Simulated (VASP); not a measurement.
# Na (Fm-3m) in VASP: further runs

Na is run at these levels: PBEsol; tasks: single point, relaxation of cell and atoms.

Everything below comes from runs of VASP 6.6.1. Logs are shortened: lines on timing, memory, paths and dates and some standing lists are left out, and cuts for length are marked.

### Step 1. The cell of the first run

Symmetry: Fm-3m, No. 225, cubic system. Conventional cell: a = 5.251 Å, b = 5.251 Å, c = 5.251 Å, α = 90.00°, β = 90.00°, γ = 90.00°. Within 4.9 Å of Na (site symmetry m-3m) lie 12 Na at 3.71 Å.

This isn't the form of Na at room conditions, which is bcc.

### Step 2. Single point, PBEsol

The input, INCAR:

```
SYSTEM = Na
  PREC = Accurate
  ENCUT = 520
  EDIFF = 1E-6
  ISMEAR = 1
  SIGMA = 0.05
  LREAL = .False.
  LASPH = .True.
  NELM = 60
  ALGO = Normal
  ISIF = 2
  LWAVE = .False.
  LCHARG = .False.
  GGA = PS
  NBANDS = 22
```

The input, KPOINTS:

```
regular mesh
0
Gamma
  5 5 5
  0 0 0
```

The input, POSCAR:

```
Na
1.0
    5.2510942969      0.0000000000      0.0000000000
    0.0000000000      5.2510942969      0.0000000000
    0.0000000000      0.0000000000      5.2510942969
Na
4
Direct
    0.0000000000      0.0000000000      0.0000000000
    0.0000000000      0.5000000000      0.5000000000
    0.5000000000      0.0000000000      0.5000000000
    0.5000000000      0.5000000000      0.0000000000
```

Potentials or basis: VASP PAW PBE potentials, release 64 (Na_pv).

Launch:

```bash
$ cat potpaw_PBE.64/Na_pv/POTCAR > POTCAR
$ mpirun -np 1 vasp_std > vasp.out
```

OUTCAR:

```text
SYSTEM = Na
   PREC = Accurate
   ENCUT = 520
   EDIFF = 1E-6
   ISMEAR = 1
   LREAL = .False.
   LASPH = .True.
   NELM = 60
   ISIF = 2
   GGA = PS

 ion  position               nearest neighbor table
   1  0.000  0.000  0.000-
   2  0.000  0.500  0.500-
   3  0.500  0.000  0.500-
   4  0.500  0.500  0.000-

  LATTYP: Found a simple cubic cell.
 ALAT       =     5.2510942969

  Lattice vectors:

 A1 = (   5.2510942969,   0.0000000000,   0.0000000000)
 A2 = (   0.0000000000,   5.2510942969,   0.0000000000)
 A3 = (   0.0000000000,   0.0000000000,   5.2510942969)

Analysis of symmetry for initial positions (statically):
=====================================================================
 Subroutine PRICEL returns following result:

  LATTYP: Found a face centered cubic cell.
 ALAT       =     5.2510942969

  Lattice vectors:

 A1 = (   2.6255471484,  -2.6255471484,   0.0000000000)
 A2 = (   2.6255471484,   0.0000000000,   2.6255471484)
 A3 = (   0.0000000000,  -2.6255471484,   2.6255471485)

   4 primitive cells build up your supercell.

 Routine SETGRP: Setting up the symmetry group for a
 simple cubic supercell.

 Subroutine GETGRP returns: Found 48 space group operations
 (whereof 48 operations were pure point group operations)
 out of a pool of 48 trial point group operations.

The static configuration has the point symmetry O_h .

Analysis of symmetry for dynamics (positions and initial velocities):
=====================================================================
 Subroutine PRICEL returns following result:

  LATTYP: Found a face centered cubic cell.
 ALAT       =     5.2510942969

  Lattice vectors:

 A1 = (   2.6255471484,  -2.6255471484,   0.0000000000)
 A2 = (   2.6255471484,   0.0000000000,   2.6255471484)
 A3 = (   0.0000000000,  -2.6255471484,   2.6255471485)

   4 primitive cells build up your supercell.

 Routine SETGRP: Setting up the symmetry group for a
 simple cubic supercell.

 Subroutine GETGRP returns: Found 48 space group operations
 (whereof 48 operations were pure point group operations)
 out of a pool of 48 trial point group operations.

The dynamic configuration has the point symmetry O_h .

 Subroutine INISYM returns: Found 48 space group operations
[... 73 lines left out ...]
   ICHARG =      2    charge: 1-file 2-atom 10-const
   ISPIN  =      1    spin polarized calculation?
   LNONCOLLINEAR =      F non collinear calculations
   LSORBIT =      F    spin-orbit coupling
   LASPH  =      T    aspherical Exc in radial PAW
   ENCUT  =  520.0 eV  38.22 Ry    6.18 a.u.   9.76  9.76  9.76*2*pi/ulx,y,z
   NELM   =     60;   NELMIN=  2; NELMDL= -5     # of ELM steps
   EDIFF  = 0.1E-05   stopping-criterion for ELM
   LREAL  =      F    real-space projection
   EDIFFG = 0.1E-04   stopping-criterion for IOM
   NSW    =      0    number of steps for IOM
   IBRION =     -1    ionic relax: 0-MD 1-quasi-New 2-CG
   NFREE  =      0    steps in history (QN), initial steepest desc. (CG)
   ISIF   =      2    stress and relaxation
   ISYM   =      2    0-nonsym 1-usesym 2-fastsym
   POTIM  = 0.5000    time-step for ionic-motion
   TEBEG  =    0.0;   TEEND  =   0.0 temperature during run
   PSTRESS=    0.0 pullay stress
   NELECT =      28.0000    total number of electrons
   NUPDOWN=      -1.0000    fix difference up-down
   EMIN   =  10.00;   EMAX   =-10.00  energy-range for DOS
   EFERMI =   0.00;   METHOD = LEGACY
   ISMEAR =     1;   SIGMA  =   0.05  broadening in eV -4-tet -1-fermi 0-gaus
   EFERMI_NEDOS =   21; number of points for ismear=-14 and -15
   IALGO  =     38    algorithm
   IMIX   =      4    mixing-type and parameters
     AMIX     =   0.40;   BMIX     =  1.00
     AMIX_MAG =   1.60;   BMIX_MAG =  1.00
  volume/ion in A,a.u.               =      36.20       244.28
  Fermi-wavevector in a.u.,A,eV,Ry     =   0.946697  1.788998 12.194022  0.896235
  Thomas-Fermi vector in A             =   2.074720
   LORBIT       =      0    0 simple, 1 ext, 2 COOP (PROOUT), +10 PAW based schemes
   GGA     = PS    functional components
   LHFCALC =     F    Hartree Fock is set to
   AEXX    =    0.0000 exact exchange contribution
   IVDW    =     0    specifies the selected vdW correction
   LEPSILON=     F    determine dielectric tensor
   LRPA    =     F    only Hartree local field effects (RPA)
 non-spin polarized calculation
 Methfessel and Paxton  Order N= 1 SIGMA  =   0.05
  energy-cutoff  :      520.00
  volume of cell :      144.79
 maximum number of plane-waves:      3906
 NGX is ok and might be reduce to    40

 number of electron      28.0000037 magnetization

 Free energy of the ion-electron system (eV)
  ---------------------------------------------------
  ext. energy  EPLUGINS =         0.00000000
  ---------------------------------------------------
  free energy    TOTEN  =        -5.64271014 eV

  energy without entropy =       -5.64318402  energy(sigma->0) =       -5.64286810

 E-fermi :   0.1486     XC(G=0):  -6.5639

 val. band max:        0.1106128440   @ k =   0.4000   0.4000   0.2000
 cond. band min:       0.5363931453   @ k =   0.2000   0.0000   0.0000
 fundamental gap:      0.4257803013
 Fermi energy:         0.1486251913

 k-point     1 :       0.0000    0.0000    0.0000
  band No.  band energies     occupation
      1     -24.4256      2.00000
      2     -24.4256      2.00000
      3     -24.4256      2.00000
      4     -24.4033      2.00000
      5     -24.4033      2.00000
      6     -24.4033      2.00000
[... 239 lines left out ...]
     21       8.8983      0.00000
     22       8.8983      0.00000

------------------------ aborting loop because EDIFF is reached ----------------------------------------

  FORCE on cell =-STRESS in cart. coord.  units (eV):
  Direction    XX          YY          ZZ          XY          YZ          ZX
  --------------------------------------------------------------------------------------
  -------------------------------------------------------------------------------------
  Total       -0.0045655     -0.0045655     -0.0045655     -0.0000000      0.0000000     -0.0000000
  in kB       -0.0505182     -0.0505182     -0.0505182     -0.0000000      0.0000000     -0.0000000
  external PRESSURE =      -0.0505182 kB  Pullay stress =       0.0000000 kB

 VOLUME and BASIS-vectors are now :
 -----------------------------------------------------------------------------
  energy-cutoff  :      520.00
  volume of cell :      144.79
      direct lattice vectors                 reciprocal lattice vectors
     5.251094297  0.000000000  0.000000000     0.190436496  0.000000000  0.000000000
     0.000000000  5.251094297  0.000000000     0.000000000  0.190436496  0.000000000
     0.000000000  0.000000000  5.251094297     0.000000000  0.000000000  0.190436496

 POSITION                                       TOTAL-FORCE (eV/Angst)
 -----------------------------------------------------------------------------------
      0.00000      0.00000      0.00000        -0.000000     -0.000000     -0.000000
      0.00000      2.62555      2.62555        -0.000000      0.000000      0.000000
      2.62555      0.00000      2.62555         0.000000     -0.000000     -0.000000
      2.62555      2.62555      0.00000         0.000000      0.000000      0.000000
 -----------------------------------------------------------------------------------
    total drift:                               -0.000000      0.000000     -0.000000

  FREE ENERGIE OF THE ION-ELECTRON SYSTEM (eV)
  ---------------------------------------------------
  free  energy   TOTEN  =        -5.6427101372 eV

  energy  without entropy=       -5.6431840217  energy(sigma->0) =       -5.64286810
```

Wall time 7 s (1 thread of Intel Xeon 6975P-C (Granite Rapids), shared host); peak memory 0.22 GiB.

Results:

```
Free energy            : -5.6427 eV
Pressure               : 0.0 GPa
Band gap on the k mesh : zero (bands 14 and 15 overlap by 2.26 eV)
```

Levels at points of the mesh, in eV from the Fermi level:
| k point | band 10 | band 11 | band 12 | band 13 | band 14 | band 15 | band 16 | band 17 |
| --- | --- | --- | --- | --- | --- | --- | --- | --- |
| (0.00, 0.00, 0.00) | -24.54 | -24.54 | -24.54 | -3.10 | 2.01 | 2.01 | 2.01 | 2.58 |

Caveat: the PAW data sets were made with another functional, which shifts forces and pressure a little.

### Step 3. Relaxation of cell and atoms, PBEsol

The input, INCAR:

```
SYSTEM = Na
PREC = Accurate ; ENCUT = 600
EDIFF = 1E-7 ; ISMEAR = 1
SIGMA = 0.05 ; LREAL = .False.
LASPH = .True. ; NELM = 80
ALGO = Normal ; ISIF = 3
LWAVE = .False. ; LCHARG = .False.
GGA = PS ; IBRION = 2
NSW = 80 ; EDIFFG = -0.01
```

KPOINTS is that of step 2.

POSCAR is that of step 2.

Potentials or basis: VASP PAW PBE potentials, release 64 (Na_pv).

Launch:

```bash
$ cat potpaw_PBE.64/Na_pv/POTCAR > POTCAR
$ mpirun -np 1 vasp_std > vasp.out
```

OUTCAR:

```text
SYSTEM = Na
   PREC = Accurate
   ENCUT = 600
   EDIFF = 1E-7
   ISMEAR = 1
   LREAL = .False.
   LASPH = .True.
   NELM = 80
   ISIF = 3
   GGA = PS
   IBRION = 2
   NSW = 80
   EDIFFG = -0.01

 ion  position               nearest neighbor table
   1  0.000  0.000  0.000-
   2  0.000  0.500  0.500-
   3  0.500  0.000  0.500-
   4  0.500  0.500  0.000-

  LATTYP: Found a simple cubic cell.
 ALAT       =     5.2510942969

  Lattice vectors:

 A1 = (   5.2510942969,   0.0000000000,   0.0000000000)
 A2 = (   0.0000000000,   5.2510942969,   0.0000000000)
 A3 = (   0.0000000000,   0.0000000000,   5.2510942969)

Analysis of symmetry for initial positions (statically):
=====================================================================
 Subroutine PRICEL returns following result:

  LATTYP: Found a face centered cubic cell.
[... 170 lines left out ...]
  free energy    TOTEN  =        -5.64273881 eV

  energy without entropy =       -5.64321270  energy(sigma->0) =       -5.64289677

 E-fermi :   0.1486     XC(G=0):  -6.5640

 val. band max:        0.1105572105   @ k =   0.4000   0.4000   0.2000
 cond. band min:       0.5363373042   @ k =   0.2000   0.0000   0.0000
 fundamental gap:      0.4257800937
 Fermi energy:         0.1485695579

 k-point     1 :       0.0000    0.0000    0.0000
  band No.  band energies     occupation
      1     -24.4257      2.00000
      2     -24.4257      2.00000
      3     -24.4257      2.00000
      4     -24.4034      2.00000
      5     -24.4034      2.00000
      6     -24.4034      2.00000
[... 187 lines left out ...]
      5     -24.3969      2.00000
      6     -24.3969      2.00000
[... 10 lines left out ...]
     17       1.8747      0.00000
     18       1.8747      0.00000

------------------------ aborting loop because EDIFF is reached ----------------------------------------

  FORCE on cell =-STRESS in cart. coord.  units (eV):
  Direction    XX          YY          ZZ          XY          YZ          ZX
  --------------------------------------------------------------------------------------
  -------------------------------------------------------------------------------------
  Total       -0.0105107     -0.0105107     -0.0105107      0.0000000      0.0000000     -0.0000000
  in kB       -0.1163039     -0.1163039     -0.1163039      0.0000000      0.0000000     -0.0000000
  external PRESSURE =      -0.1163039 kB  Pullay stress =       0.0000000 kB

 VOLUME and BASIS-vectors are now :
 -----------------------------------------------------------------------------
  energy-cutoff  :      600.00
  volume of cell :      144.79
      direct lattice vectors                 reciprocal lattice vectors
     5.251094297  0.000000000  0.000000000     0.190436496  0.000000000  0.000000000
     0.000000000  5.251094297  0.000000000     0.000000000  0.190436496  0.000000000
     0.000000000  0.000000000  5.251094297     0.000000000  0.000000000  0.190436496

 POSITION                                       TOTAL-FORCE (eV/Angst)
 -----------------------------------------------------------------------------------
      0.00000      0.00000      0.00000        -0.000000      0.000000      0.000000
      0.00000      2.62555      2.62555         0.000000     -0.000000     -0.000000
      2.62555      0.00000      2.62555        -0.000000      0.000000     -0.000000
      2.62555      2.62555      0.00000         0.000000     -0.000000      0.000000
 -----------------------------------------------------------------------------------
    total drift:                                0.000000     -0.000000     -0.000000

  FREE ENERGIE OF THE ION-ELECTRON SYSTEM (eV)
  ---------------------------------------------------
  free  energy   TOTEN  =        -5.6427388106 eV

  energy  without entropy=       -5.6432126951  energy(sigma->0) =       -5.64289677

 reached required accuracy - stopping structural energy minimisation
```

CONTCAR:

```text
Na
   1.00000000000000
     5.2510942968999998    0.0000000000000000    0.0000000000000000
     0.0000000000000000    5.2510942968999998    0.0000000000000000
     0.0000000000000000    0.0000000000000000    5.2510942968999998
  Na
     4
Direct
     0.0000000000000000    0.0000000000000000    0.0000000000000000
     0.0000000000000000    0.5000000000000000    0.5000000000000000
     0.5000000000000000    0.0000000000000000    0.5000000000000000
     0.5000000000000000    0.5000000000000000    0.0000000000000000

  0.00000000E+00  0.00000000E+00  0.00000000E+00
  0.00000000E+00  0.00000000E+00  0.00000000E+00
  0.00000000E+00  0.00000000E+00  0.00000000E+00
  0.00000000E+00  0.00000000E+00  0.00000000E+00
```

Wall time 9.9 s (1 thread of Intel Xeon 6975P-C (Granite Rapids), shared host); peak memory 0.24 GiB.

Results:

* Free energy: -5.6427 eV
* Pressure after relaxing: 0.0 GPa
* Band gap on the k mesh: zero (bands 14 and 15 overlap by 2.26 eV)

Final structure:
```xyz
4
Lattice="5.2511 0.0000 0.0000 0.0000 5.2511 0.0000 0.0000 0.0000 5.2511" Properties=species:S:1:pos:R:3 pbc="T T T"
Na    0.0000    0.0000    0.0000
Na    0.0000    2.6255    2.6255
Na    2.6255    0.0000    2.6255
Na    2.6255    2.6255    0.0000
```

Caveat: the relaxation stopped at its first step, so nothing moved; the PAW data sets were made with another functional, which shifts forces and pressure a little.

(Continued in part 2 of 2.)

The gap in the log of VASP goes by the Fermi energy; the results here count the filled bands.